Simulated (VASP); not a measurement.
# GdN (Fm-3m) in VASP: notebook

GdN is run at these levels: PBE; tasks: single point.

Everything below comes from runs of VASP 6.6.1. Logs are shortened: lines on timing, memory, paths and dates and some standing lists are left out, and cuts for length are marked.

### 1 The cell of the first run

Symmetry: Fm-3m, No. 225, cubic system. Conventional cell: a = 4.985 Å, b = 4.985 Å, c = 4.985 Å, α = 90.00°, β = 90.00°, γ = 90.00°. Within 3.3 Å of Gd (site symmetry m-3m) lie 6 N at 2.49 Å. N (site symmetry m-3m) has 6 Gd at 2.49 Å within 3.3 Å.

### 2 Single point, PBE

INCAR

```
ALGO = All
EDIFF = 1E-6
ENCUT = 800
GGA = PE
GGA_COMPAT = False
ISEARCH = 1
ISIF = 2
ISMEAR = 0
KPAR = 4
LASPH = True
LCHARG = False
LMAXMIX = 6
LREAL = False
LWAVE = False
NBANDS = 18
NELM = 300
PREC = Accurate
SIGMA = 0.05
```

KPOINTS

```
k-points
0
Gamma
  12 12 12
```

POSCAR

```
GdN
1.0
    0.0000000000      2.4922853439      2.4922853439
    2.4922853439      0.0000000000      2.4922853439
    2.4922853439      2.4922853439      0.0000000000
Gd N
1 1
Direct
    0.0000000000      0.0000000000      0.0000000000
    0.5000000000      0.5000000000      0.5000000000
```

Potentials or basis: VASP PAW PBE potentials, release 64 (Gd, N).

The run is started by

```
> cat potpaw_PBE.64/Gd/POTCAR potpaw_PBE.64/N/POTCAR > POTCAR
> mpirun -np 4 vasp_std > vasp.out
```

OUTCAR:

```text
EDIFF = 1E-6
   ENCUT = 800
   GGA = PE
   ISIF = 2
   ISMEAR = 0
   LASPH = True
   LREAL = False
   NELM = 300
   PREC = Accurate

 ion  position               nearest neighbor table
   1  0.000  0.000  0.000-   2 2.49   2 2.49   2 2.49   2 2.49   2 2.49   2 2.49
   2  0.500  0.500  0.500-   1 2.49   1 2.49   1 2.49   1 2.49   1 2.49   1 2.49

  LATTYP: Found a face centered cubic cell.
 ALAT       =     4.9845706878

  Lattice vectors:

 A1 = (   0.0000000000,   2.4922853439,   2.4922853439)
 A2 = (   2.4922853439,   0.0000000000,   2.4922853439)
 A3 = (   2.4922853439,   2.4922853439,   0.0000000000)

Analysis of symmetry for initial positions (statically):
=====================================================================
 Subroutine PRICEL returns:
 Original cell was already a primitive cell.

 Routine SETGRP: Setting up the symmetry group for a
 face centered cubic supercell.

 Subroutine GETGRP returns: Found 48 space group operations
 (whereof 48 operations were pure point group operations)
 out of a pool of 48 trial point group operations.

The static configuration has the point symmetry O_h .

Analysis of symmetry for dynamics (positions and initial velocities):
=====================================================================
 Subroutine PRICEL returns:
 Original cell was already a primitive cell.

 Routine SETGRP: Setting up the symmetry group for a
 face centered cubic supercell.

 Subroutine GETGRP returns: Found 48 space group operations
 (whereof 48 operations were pure point group operations)
 out of a pool of 48 trial point group operations.

The dynamic configuration has the point symmetry O_h .

 Subroutine INISYM returns: Found 48 space group operations
 (whereof 48 operations are pure point group operations),
 and found     1 'primitive' translations

----------------------------------------------------------------------------------------

                                     Primitive cell

  volume of cell :      30.9616

  direct lattice vectors                    reciprocal lattice vectors
     0.000000000  2.492285344  2.492285344    -0.200619083  0.200619083  0.200619083
     2.492285344  0.000000000  2.492285344     0.200619083 -0.200619083  0.200619083
     2.492285344  2.492285344  0.000000000     0.200619083  0.200619083 -0.200619083

  length of vectors
     3.524623735  3.524623735  3.524623735     0.347482445  0.347482445  0.347482445

  position of ions in fractional coordinates (direct lattice)
     0.000000000  0.000000000  0.000000000
     0.500000000  0.500000000  0.500000000

  ion indices of the primitive-cell ions
   primitive index   ion index
                 1           1
                 2           2

----------------------------------------------------------------------------------------

 KPOINTS: k-points

Automatic generation of k-mesh.
 Grid dimensions read from file:
 generate k-points for:   12   12   12

 Generating k-lattice:

  Cartesian coordinates                     Fractional coordinates (reciprocal lattice)
    -0.016718257  0.016718257  0.016718257     0.083333333  0.000000000  0.000000000
     0.016718257 -0.016718257  0.016718257     0.000000000  0.083333333  0.000000000
     0.016718257  0.016718257 -0.016718257     0.000000000  0.000000000  0.083333333

  Length of vectors
     0.028956870  0.028956870  0.028956870

  Shift w.r.t. Gamma in fractional coordinates (k-lattice)
     0.000000000  0.000000000  0.000000000

 Subroutine IBZKPT returns following result:
 ===========================================

 Found     72 irreducible k-points:

 Following reciprocal coordinates:
            Coordinates               Weight
  0.000000  0.000000  0.000000      1.000000
  0.083333  0.000000  0.000000      8.000000
  0.166667  0.000000  0.000000      8.000000
  0.250000  0.000000  0.000000      8.000000
  0.333333  0.000000  0.000000      8.000000
  0.416667  0.000000  0.000000      8.000000
[... 16 lines left out ...]
  0.500000  0.166667  0.000000     24.000000
 -0.416667  0.166667  0.000000     24.000000
 [... further k-points ...]
   k-points           NKPTS =     72   k-points in BZ     NKDIM =     72   number of bands    NBANDS=     18
   number of dos      NEDOS =    301   number of ions     NIONS =      2
   total plane-waves  NPLWV =  46656
   dimension x,y,z NGX =    36 NGY =   36 NGZ =   36
   dimension x,y,z NGXF=    72 NGYF=   72 NGZF=   72
   ions per type =               1   1
   NGX,Y,Z   is equivalent  to a cutoff of  16.98, 16.98, 16.98 a.u.
   NGXF,Y,Z  is equivalent  to a cutoff of  33.96, 33.96, 33.96 a.u.
 SYSTEM =  unknown system
   PREC   = accura    normal or accurate (medium, high low for compatibility)
   ISTART =      0    job   : 0-new  1-cont  2-samecut
   ICHARG =      2    charge: 1-file 2-atom 10-const
   ISPIN  =      1    spin polarized calculation?
   LNONCOLLINEAR =      F non collinear calculations
   LSORBIT =      F    spin-orbit coupling
   LASPH  =      T    aspherical Exc in radial PAW
   ENCUT  =  800.0 eV  58.80 Ry    7.67 a.u.   8.13  8.13  8.13*2*pi/ulx,y,z
   NELM   =    300;   NELMIN=  2; NELMDL= -5     # of ELM steps
   EDIFF  = 0.1E-05   stopping-criterion for ELM
   LREAL  =      F    real-space projection
   EDIFFG = 0.1E-04   stopping-criterion for IOM
   NSW    =      0    number of steps for IOM
   IBRION =     -1    ionic relax: 0-MD 1-quasi-New 2-CG
   NFREE  =      0    steps in history (QN), initial steepest desc. (CG)
   ISIF   =      2    stress and relaxation
   ISYM   =      2    0-nonsym 1-usesym 2-fastsym
   POTIM  = 0.5000    time-step for ionic-motion
   TEBEG  =    0.0;   TEEND  =   0.0 temperature during run
   PSTRESS=    0.0 pullay stress
   NELECT =      23.0000    total number of electrons
   NUPDOWN=      -1.0000    fix difference up-down
   EMIN   =  10.00;   EMAX   =-10.00  energy-range for DOS
   EFERMI =   0.00;   METHOD = LEGACY
   ISMEAR =     0;   SIGMA  =   0.05  broadening in eV -4-tet -1-fermi 0-gaus
   EFERMI_NEDOS =   21; number of points for ismear=-14 and -15
   IALGO  =     58    algorithm
   IMIX   =      4    mixing-type and parameters
     AMIX     =   0.40;   BMIX     =  1.00
     AMIX_MAG =   1.60;   BMIX_MAG =  1.00
  volume/ion in A,a.u.               =      15.48       104.47
  Fermi-wavevector in a.u.,A,eV,Ry     =   1.482665  2.801830 29.909623  2.198295
  Thomas-Fermi vector in A             =   2.596423
   LORBIT       =      0    0 simple, 1 ext, 2 COOP (PROOUT), +10 PAW based schemes
   GGA     = PE    functional components
   LHFCALC =     F    Hartree Fock is set to
   AEXX    =    0.0000 exact exchange contribution
   IVDW    =     0    specifies the selected vdW correction
   LEPSILON=     F    determine dielectric tensor
   LRPA    =     F    only Hartree local field effects (RPA)
 non-spin polarized calculation
 Gauss-broadening in eV      SIGMA  =   0.05
  energy-cutoff  :      800.00
  volume of cell :       30.96
 maximum number of plane-waves:      1639
 NGX is ok and might be reduce to    36
   NGX = 17   NGY = 17   NGZ = 17

 number of electron      23.0000000 magnetization

 Free energy of the ion-electron system (eV)
  ---------------------------------------------------
  ext. energy  EPLUGINS =         0.00000000
  ---------------------------------------------------
  free energy    TOTEN  =       -15.40342168 eV

  energy without entropy =      -15.35495616  energy(sigma->0) =      -15.37918892

 E-fermi :   3.6164     XC(G=0): -11.6235

 val. band max:        3.6058588341   @ k =  -0.4167   0.4167   0.0833
 cond. band min:       3.6068908743   @ k =  -0.3333   0.2500   0.0833
 fundamental gap:      0.0010320403
 Fermi energy:         3.6163741756

 k-point     1 :       0.0000    0.0000    0.0000
  band No.  band energies     occupation
      1     -37.9392      2.00000
      2     -15.3786      2.00000
      3     -15.3786      2.00000
      4     -15.3786      2.00000
      5      -9.5190      2.00000
      6       2.1885      2.00000
[... 10 lines left out ...]
     17       6.9751      0.00000
     18       7.3175      0.00000

 k-point     2 :       0.0833    0.0000    0.0000
  band No.  band energies     occupation
      1     -37.9320      2.00000
      2     -15.4962      2.00000
      3     -15.3853      2.00000
      4     -15.3853      2.00000
      5      -9.3782      2.00000
      6       2.0032      2.00000
[... 10 lines left out ...]
     17       7.1720      0.00000
     18       7.6524      0.00000

 k-point     3 :       0.1667    0.0000    0.0000
  band No.  band energies     occupation
      1     -37.9122      2.00000
      2     -15.7941      2.00000
      3     -15.4036      2.00000
      4     -15.4036      2.00000
      5      -9.0147      2.00000
      6       1.4847      2.00000
[... 10 lines left out ...]
     17       7.6995      0.00000
     18       8.4422      0.00000

 k-point     4 :       0.2500    0.0000    0.0000
  band No.  band energies     occupation
      1     -37.8852      2.00000
      2     -16.1589      2.00000
      3     -15.4284      2.00000
      4     -15.4284      2.00000
      5      -8.5548      2.00000
      6       0.7908      2.00000
[... 10 lines left out ...]
     17       8.4655      0.00000
     18       8.6105      0.00000

 k-point     5 :       0.3333    0.0000    0.0000
  band No.  band energies     occupation
      1     -37.8579      2.00000
      2     -16.4878      2.00000
      3     -15.4529      2.00000
      4     -15.4529      2.00000
      5      -8.1216      2.00000
      6       0.1328      2.00000
[... 10 lines left out ...]
     17       9.3397      0.00000
     18       9.9774      0.00000

 k-point     6 :       0.4167    0.0000    0.0000
  band No.  band energies     occupation
      1     -37.8378      2.00000
      2     -16.7110      2.00000
      3     -15.4707      2.00000
      4     -15.4707      2.00000
      5      -7.8139      2.00000
      6      -0.3289      2.00000
[... 10 lines left out ...]
     17      10.1090      0.00000
     18      10.4499      0.00000

 k-point     7 :       0.5000    0.0000    0.0000
  band No.  band energies     occupation
      1     -37.8304      2.00000
      2     -16.7895      2.00000
      3     -15.4772      2.00000
      4     -15.4772      2.00000
      5      -7.7021      2.00000
      6      -0.4948      2.00000
[... 10 lines left out ...]
     17      10.4333      0.00000
     18      10.8145      0.00000

 k-point     8 :       0.0833    0.0833    0.0000
  band No.  band energies     occupation
      1     -37.9296      2.00000
      2     -15.4963      2.00000
      3     -15.4058      2.00000
      4     -15.4058      2.00000
      5      -9.3401      2.00000
      6       1.8186      2.00000
[... 10 lines left out ...]
     17       7.4539      0.00000
     18       7.7080      0.00000
[... 229 lines left out ...]
     17       8.3153      0.00000
     18       8.6577      0.00000

 k-point    20 :       0.2500    0.1667    0.0000
  band No.  band energies     occupation
      1     -37.8831      2.00000
      2     -15.9863      2.00000
      3     -15.5230      2.00000
      4     -15.5112      2.00000
      5      -8.7568      2.00000
      6       0.7973      2.00000
[... 10 lines left out ...]
     17       8.9457      0.00000
     18       9.2804      0.00000

 k-point    21 :       0.3333    0.1667    0.0000
  band No.  band energies     occupation
      1     -37.8584      2.00000
      2     -16.2546      2.00000
      3     -15.5543      2.00000
      4     -15.5493      2.00000
      5      -8.4978      2.00000
      6       0.5799      2.00000
[... 10 lines left out ...]
     17       9.8318      0.00000
     18      10.0070      0.00000

 k-point    22 :       0.4167    0.1667    0.0000
  band No.  band energies     occupation
      1     -37.8359      2.00000
      2     -16.4815      2.00000
      3     -15.6050      2.00000
      4     -15.5656      2.00000
      5      -8.2601      2.00000
      6       0.3858      2.00000
[... 10 lines left out ...]
     17      10.1614      0.00000
     18      11.1415      0.00000

 k-point    23 :       0.5000    0.1667    0.0000
  band No.  band energies     occupation
      1     -37.8218      2.00000
      2     -16.6157      2.00000
      3     -15.6644      2.00000
      4     -15.5541      2.00000
      5      -8.0889      2.00000
      6       0.1808      2.00000
[... 10 lines left out ...]
     17       9.7757      0.00000
     18      11.0496      0.00000

 k-point    24 :      -0.4167    0.1667    0.0000
  band No.  band energies     occupation
      1     -37.8200      2.00000
      2     -16.6342      2.00000
      3     -15.7079      2.00000
      4     -15.5226      2.00000
      5      -8.0179      2.00000
      6       0.0454      2.00000
[... 10 lines left out ...]
     17       9.1073      0.00000
     18      10.3862      0.00000

 [... further k-points ...]

------------------------ aborting loop because EDIFF is reached ----------------------------------------

  FORCE on cell =-STRESS in cart. coord.  units (eV):
  Direction    XX          YY          ZZ          XY          YZ          ZX
  --------------------------------------------------------------------------------------
  -------------------------------------------------------------------------------------
  Total       -1.6671629     -1.6671629     -1.6671629     -0.0000000      0.0000000      0.0000000
  in kB      -86.2711014    -86.2711014    -86.2711014     -0.0000000      0.0000000      0.0000000
  external PRESSURE =     -86.2711014 kB  Pullay stress =       0.0000000 kB

 VOLUME and BASIS-vectors are now :
 -----------------------------------------------------------------------------
  energy-cutoff  :      800.00
  volume of cell :       30.96
      direct lattice vectors                 reciprocal lattice vectors
     0.000000000  2.492285344  2.492285344    -0.200619083  0.200619083  0.200619083
     2.492285344  0.000000000  2.492285344     0.200619083 -0.200619083  0.200619083
     2.492285344  2.492285344  0.000000000     0.200619083  0.200619083 -0.200619083

 POSITION                                       TOTAL-FORCE (eV/Angst)
 -----------------------------------------------------------------------------------
      0.00000      0.00000      0.00000         0.000000      0.000000     -0.000000
      2.49229      2.49229      2.49229        -0.000000     -0.000000      0.000000
 -----------------------------------------------------------------------------------
    total drift:                                0.000000      0.000000      0.000000

  FREE ENERGIE OF THE ION-ELECTRON SYSTEM (eV)
  ---------------------------------------------------
  free  energy   TOTEN  =       -15.4034216836 eV

  energy  without entropy=      -15.3549554433  energy(sigma->0) =      -15.37918856
```

It took 3 min on 4 MPI ranks of Intel Xeon Platinum 8259CL at 2.50GHz (Skylake/Cascade Lake), shared host; peak memory 0.34 GiB.

Results:

```yaml
Free_energy: -15.4034 eV
Pressure: -8.6 GPa
Band_gap_on_the_k_mesh: zero (an odd number of electrons rules out a gap without spin polarisation)
```

Levels at points of the mesh, in eV from the Fermi level:
```tsv
k point	band 8	band 9	band 10	band 11	band 12	band 13	band 14	band 15	band 16	band 17
(0.00, 0.00, 0.00)	-1.43	-0.15	0.05	0.05	0.05	1.17	1.17	1.17	3.36	3.36
(0.50, 0.00, 0.00)	-2.49	-0.16	-0.16	-0.11	0.02	0.02	0.06	0.13	5.57	6.82
(0.50, 0.50, 0.00)	-1.28	-0.13	-0.05	-0.04	-0.04	0.14	0.27	0.81	0.81	7.34
```

Caveat: the cell stands under tension; spin-orbit coupling is left out, which moves the levels of the heavy elements; an odd number of electrons without spin polarisation forces a metal; a magnetic or distorted state may lie lower; the run has no spin polarisation; semilocal functionals describe open f shells poorly, which spoils levels, moments and volumes. With open d or f shells a metallic result of PBE can be an artefact of self-interaction; +U or a hybrid may open a gap.

(Part 1 of 2 ends here.)

The gap in the log of VASP goes by the Fermi energy; the results here count the filled bands.